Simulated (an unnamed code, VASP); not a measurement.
Ta2C3: VASP beside the unnamed code

```
Ta C
1.0
     1.60502    0.92666    8.22007
    -1.60502    0.92666    8.22007
     0.00000   -1.85332    8.22007
Ta C
2 3
Direct
  0.38759 0.38759 0.38759
  0.61241 0.61241 0.61241
  0.00000 0.00000 0.00000
  0.23818 0.23818 0.23818
  0.76182 0.76182 0.76182
```

Alike in both runs: functional PBE; k mesh 12 × 12 × 12; occupations gaussian, width 0.1 eV; no spin polarisation.

The unnamed code relaxed the structure, and its values are those at the end. VASP's run is a single point on that final structure, the one shown.

```csv
,VASP,unnamed code
version,VASP 6.6.1,unnamed code
potentials or method,"VASP PAW PBE potentials, release 64 (Ta_pv, C)","scalar-relativistic, plane waves, PAW"
plane-wave cutoff (eV),520,420
valence electrons in the cell,34,38
```

The unnamed code gave:

| Item | Value |
| --- | --- |
| gap on the k mesh at the Fermi level (eV) | none |
| pressure (GPa) | 0.0 |
| rms of the force components (eV/Å) | 0.001 |

Q: Which values does VASP return?

A: gap on the k mesh at the Fermi level (eV): none; pressure (GPa): 0.5; rms of the force components (eV/Å): 0.019.

A gap of «none» marks a metal or a gap that the smearing closes. VASP's potentials hold 34 valence electrons a cell and the unnamed code's 38, so a difference there can come from the potentials and not from the codes.

Spin-orbit coupling is off throughout.

Cost of the runs:

- unnamed code: 184 s of wall time on 1 thread of an Arm Neoverse V1, started by `dft run input.yaml --threads 1 --pin off --max-ram 2560MiB --backend cpu --events-out ev --progress --plain --runs-dir out`.

Each time is that of a single run on a host shared with other jobs, which can slow it. The unnamed code's time covers its whole relaxation, of 9 steps. The unnamed code was a development build. These times show the scale of the cost.
